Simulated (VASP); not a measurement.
# CoSi2 (MoSi2 type) (I4/mmm) in VASP: a series of runs, part 2 of 2

VASP 6.6.1.

## Step 3: Relaxation of shape and atoms at fixed volume, PBE

This run uses another cell than the first one, of 11.31 Å³/atom.

INCAR

```
SYSTEM = CoSi2
ALGO = Normal
EDIFF = 1E-7
EDIFFG = -0.005
ENCUT = 600
GGA = PE
IBRION = 2
ISIF = 4
ISMEAR = -1
LASPH = .TRUE.
LCHARG = .FALSE.
LREAL = .FALSE.
LWAVE = .FALSE.
NELM = 80
NSW = 50
PREC = Accurate
SIGMA = 0.05
```

KPOINTS

```
k-points
0
G
  14 14 14
  0 0 0
```

POSCAR

```
CoSi2
1.0
   -1.5684666972      1.5684666972      3.4488193113
    1.5684666972     -1.5684666972      3.4488193113
    1.5684666972      1.5684666972     -3.4488193113
Co Si
1 2
Direct
    0.0000000000      0.0000000000      0.0000000000
    0.3345954708      0.3345954708      0.0000000000
   -0.3345954708     -0.3345954708      0.0000000000
```

Potentials or basis: VASP PAW PBE potentials, release 64 (Co, Si).

Run with:

```bash
$ cat potpaw_PBE.64/Co/POTCAR potpaw_PBE.64/Si/POTCAR > POTCAR
$ mpirun -np 1 vasp_std > vasp.out
```

OUTCAR:

```text
SYSTEM = CoSi2
   EDIFF = 1E-7
   EDIFFG = -0.005
   ENCUT = 600
   GGA = PE
   IBRION = 2
   ISIF = 4
   ISMEAR = -1
   LASPH = .TRUE.
   LREAL = .FALSE.
   NELM = 80
   NSW = 50
   PREC = Accurate

 ion  position               nearest neighbor table
   1  0.000  0.000  0.000-   2 2.31   3 2.31   3 2.49   3 2.49   2 2.49   2 2.49   3 2.49   3 2.49
                             2 2.49   2 2.49
   2  0.335  0.335  0.000-   3 2.28   1 2.31   1 2.49   1 2.49   1 2.49   1 2.49   3 2.51   3 2.51
                             3 2.51   3 2.51
   3  0.665  0.665  0.000-   2 2.28   1 2.31   1 2.49   1 2.49   1 2.49   1 2.49   2 2.51   2 2.51
                             2 2.51   2 2.51

  LATTYP: Found a body centered tetragonal cell.
 ALAT       =     3.1369333944
 C/A-ratio  =     2.1988476500

  Lattice vectors:

 A1 = (  -1.5684666972,   1.5684666972,   3.4488193113)
 A2 = (   1.5684666972,  -1.5684666972,   3.4488193113)
 A3 = (   1.5684666972,   1.5684666972,  -3.4488193113)

Analysis of symmetry for initial positions (statically):
=====================================================================
 Subroutine PRICEL returns:
 Original cell was already a primitive cell.

 Routine SETGRP: Setting up the symmetry group for a
 body centered tetragonal supercell.

 Subroutine GETGRP returns: Found 16 space group operations
 (whereof 16 operations were pure point group operations)
 out of a pool of 16 trial point group operations.

The static configuration has the point symmetry D_4h.

Analysis of symmetry for dynamics (positions and initial velocities):
=====================================================================
 Subroutine PRICEL returns:
 Original cell was already a primitive cell.

 Routine SETGRP: Setting up the symmetry group for a
 body centered tetragonal supercell.

 Subroutine GETGRP returns: Found 16 space group operations
 (whereof 16 operations were pure point group operations)
 out of a pool of 16 trial point group operations.

The dynamic configuration has the point symmetry D_4h.

 Subroutine INISYM returns: Found 16 space group operations
 (whereof 16 operations are pure point group operations),
 and found     1 'primitive' translations

----------------------------------------------------------------------------------------

                                     Primitive cell

  volume of cell :      33.9376

  direct lattice vectors                    reciprocal lattice vectors
    -1.568466697  1.568466697  3.448819311     0.000000000  0.318782669  0.144977152
     1.568466697 -1.568466697  3.448819311     0.318782669  0.000000000  0.144977152
     1.568466697  1.568466697 -3.448819311     0.318782669  0.318782669  0.000000000

  length of vectors
     4.100552426  4.100552426  4.100552426     0.350201034  0.350201034  0.450826774

  position of ions in fractional coordinates (direct lattice)
     0.000000000  0.000000000  0.000000000
     0.334595471  0.334595471  0.000000000
     0.665404529  0.665404529  0.000000000

  ion indices of the primitive-cell ions
   primitive index   ion index
                 1           1
                 2           2
                 3           3

[... 64 lines left out ...]
   ICHARG =      2    charge: 1-file 2-atom 10-const
   ISPIN  =      1    spin polarized calculation?
   LNONCOLLINEAR =      F non collinear calculations
   LSORBIT =      F    spin-orbit coupling
   LASPH  =      T    aspherical Exc in radial PAW
   ENCUT  =  600.0 eV  44.10 Ry    6.64 a.u.   8.19  8.19  8.19*2*pi/ulx,y,z
   NELM   =     80;   NELMIN=  2; NELMDL= -5     # of ELM steps
   EDIFF  = 0.1E-06   stopping-criterion for ELM
   LREAL  =      F    real-space projection
   EDIFFG = -.5E-02   stopping-criterion for IOM
   NSW    =     50    number of steps for IOM
   IBRION =      2    ionic relax: 0-MD 1-quasi-New 2-CG
   NFREE  =      1    steps in history (QN), initial steepest desc. (CG)
   ISIF   =      4    stress and relaxation
   ISYM   =      2    0-nonsym 1-usesym 2-fastsym
   POTIM  = 0.5000    time-step for ionic-motion
   TEBEG  =    0.0;   TEEND  =   0.0 temperature during run
   PSTRESS=    0.0 pullay stress
   NELECT =      17.0000    total number of electrons
   NUPDOWN=      -1.0000    fix difference up-down
   EMIN   =  10.00;   EMAX   =-10.00  energy-range for DOS
   EFERMI =   0.00;   METHOD = LEGACY
   ISMEAR =    -1;   SIGMA  =   0.05  broadening in eV -4-tet -1-fermi 0-gaus
   EFERMI_NEDOS =   21; number of points for ismear=-14 and -15
   IALGO  =     38    algorithm
   IMIX   =      4    mixing-type and parameters
     AMIX     =   0.40;   BMIX     =  1.00
     AMIX_MAG =   1.60;   BMIX_MAG =  1.00
  volume/ion in A,a.u.               =      11.31        76.34
  Fermi-wavevector in a.u.,A,eV,Ry     =   1.300162  2.456950 22.999576  1.690421
  Thomas-Fermi vector in A             =   2.431379
   LORBIT       =      0    0 simple, 1 ext, 2 COOP (PROOUT), +10 PAW based schemes
   GGA     = PE    functional components
   LHFCALC =     F    Hartree Fock is set to
   AEXX    =    0.0000 exact exchange contribution
   IVDW    =     0    specifies the selected vdW correction
   LEPSILON=     F    determine dielectric tensor
   LRPA    =     F    only Hartree local field effects (RPA)
 conjugate gradient relaxation of ions
 non-spin polarized calculation
  energy-cutoff  :      600.00
  volume of cell :       33.94
 maximum number of plane-waves:      1154
 NGX is ok and might be reduce to    36
   NGX = 17   NGY = 17   NGZ = 17

--------------------------------------- Ionic step        1  -------------------------------------------

 number of electron      17.0000000 magnetization

 Free energy of the ion-electron system (eV)
  ---------------------------------------------------
  ext. energy  EPLUGINS =         0.00000000
  ---------------------------------------------------
  free energy    TOTEN  =       -18.15827910 eV

  energy without entropy =      -18.15017693  energy(sigma->0) =      -18.15422801

------------------------ aborting loop because EDIFF is reached ----------------------------------------

  FORCE on cell =-STRESS in cart. coord.  units (eV):
  Direction    XX          YY          ZZ          XY          YZ          ZX
  --------------------------------------------------------------------------------------
  -------------------------------------------------------------------------------------
  Total        2.3749560      2.3749560      3.1671395      0.0000000      0.0000000      0.0000000
  in kB      112.1205246    112.1205246    149.5191240      0.0000000      0.0000000      0.0000000
  external PRESSURE =     124.5867244 kB  Pullay stress =       0.0000000 kB
[... 135 lines left out ...]
--------------------------------------- Ionic step        5  -------------------------------------------

 number of electron      17.0000001 magnetization

 Free energy of the ion-electron system (eV)
  ---------------------------------------------------
  ext. energy  EPLUGINS =         0.00000000
  ---------------------------------------------------
  free energy    TOTEN  =       -18.16129974 eV

  energy without entropy =      -18.15296202  energy(sigma->0) =      -18.15713088

 E-fermi :  12.8101     XC(G=0): -12.5036

 val. band max:       12.8080366391   @ k =  -0.4286   0.2857   0.0000
 cond. band min:      12.8252357658   @ k =  -0.2143  -0.3571   0.1429
 fundamental gap:      0.0171991267
 Fermi energy:        12.8101163428

 k-point     1 :       0.0000    0.0000    0.0000
  band No.  band energies     occupation
      1      -2.4298      2.00000
      2       6.5792      2.00000
      3       9.2968      2.00000
      4       9.2968      2.00000
      5       9.7382      2.00000
      6      10.0514      2.00000
      7      10.8876      2.00000
      8      13.2830      0.00016
      9      15.0569      0.00000
     10      15.0569      0.00000
     11      15.1809      0.00000
     12      15.1809      0.00000
[... 331 lines left out ...]
 k-point    24 :       0.2857    0.1429   -0.0000
  band No.  band energies     occupation
      1      -0.4213      2.00000
      2       4.9741      2.00000
      3       6.7711      2.00000
      4       8.9161      2.00000
      5       9.4205      2.00000
      6       9.7501      2.00000
      7      10.0979      2.00000
      8      11.8392      2.00000
      9      12.8356      0.75100
     10      14.0462      0.00000
     11      16.2138      0.00000
     12      17.4302      0.00000

 [... further k-points ...]

------------------------ aborting loop because EDIFF is reached ----------------------------------------

  FORCE on cell =-STRESS in cart. coord.  units (eV):
  Direction    XX          YY          ZZ          XY          YZ          ZX
  --------------------------------------------------------------------------------------
  -------------------------------------------------------------------------------------
  Total        2.5394128      2.5394128      2.5417340      0.0000000     -0.0000000      0.0000000
  in kB      119.8844489    119.8844489    119.9940293      0.0000000     -0.0000000      0.0000000
  external PRESSURE =     119.9209757 kB  Pullay stress =       0.0000000 kB
[... 18 lines left out ...]
  FREE ENERGIE OF THE ION-ELECTRON SYSTEM (eV)
  ---------------------------------------------------
  free  energy   TOTEN  =       -18.1612997389 eV

  energy  without entropy=      -18.1529620172  energy(sigma->0) =      -18.15713088

 reached required accuracy - stopping structural energy minimisation
```

CONTCAR:

```text
CoSi2
   1.00000000000000
    -1.5624115592946028    1.5624115592946028    3.4756029620959654
     1.5624115592946028   -1.5624115592946028    3.4756029620959654
     1.5624115592946028    1.5624115592946028   -3.4756029620959654
  Co              Si
     1     2
Direct
     0.0000000000000000    0.0000000000000000    0.0000000000000000
     0.3348434302596038    0.3348434302596038    0.0000000000000000
     0.6651565697403962    0.6651565697403962    0.0000000000000000

  0.00000000E+00  0.00000000E+00  0.00000000E+00
  0.00000000E+00  0.00000000E+00  0.00000000E+00
  0.00000000E+00  0.00000000E+00  0.00000000E+00
```

It took 13 min on 1 thread of Intel Xeon 8259CL, shared host; peak memory 0.31 GiB.

What came out:

| Quantity | Value |
| --- | --- |
| Free energy | -18.1613 eV |
| Energy gained by relaxing | 1.0 meV/atom |
| Ionic steps | 5 |
| Pressure after relaxing | 12.0 GPa |
| Band gap on the k mesh | zero (an odd number of electrons rules out a gap without spin polarisation) |

Step by step:
| step | energy change (eV) | largest force (eV/Å) | pressure (GPa) | volume (Å³) |
| --- | --- | --- | --- | --- |
| 1 | 0.0000 | 0.0031 | 12.46 | 33.94 |
| 2 | -0.0029 | 0.0576 | 11.95 | 33.94 |
| 3 | -0.0029 | 0.0508 | 12.01 | 33.94 |
| 4 | -0.0030 | 0.0152 | 11.99 | 33.94 |
| 5 | -0.0030 | 0.0003 | 11.99 | 33.94 |

Final structure:
```
Co Si
1.0
    -1.56241    1.56241    3.47560
     1.56241   -1.56241    3.47560
     1.56241    1.56241   -3.47560
Co Si
1 2
Cartesian
  0.0000 0.0000 0.0000
  0.0000 0.0000 2.3276
  0.0000 0.0000 4.6236
```

Levels at points of the mesh, in eV from the Fermi level:
```
           k point  band 5  band 6  band 7  band 8  band 9  band 10  band 11  band 12
(0.00, 0.00, 0.00)   -3.07   -2.76   -1.92    0.47    2.25     2.25     2.37     2.37
(0.50, 0.00, 0.00)   -3.28   -3.16   -2.35   -1.14    0.78     2.57     3.80     4.49
(0.50, 0.50, 0.00)   -5.25   -3.21   -3.12   -1.13   -0.84     0.15     0.55     4.22
(0.50, 0.50, 0.50)   -2.24   -2.24   -1.85   -1.85   -1.84     3.14     3.66     8.52
```

Caveat: the run has no spin polarisation.
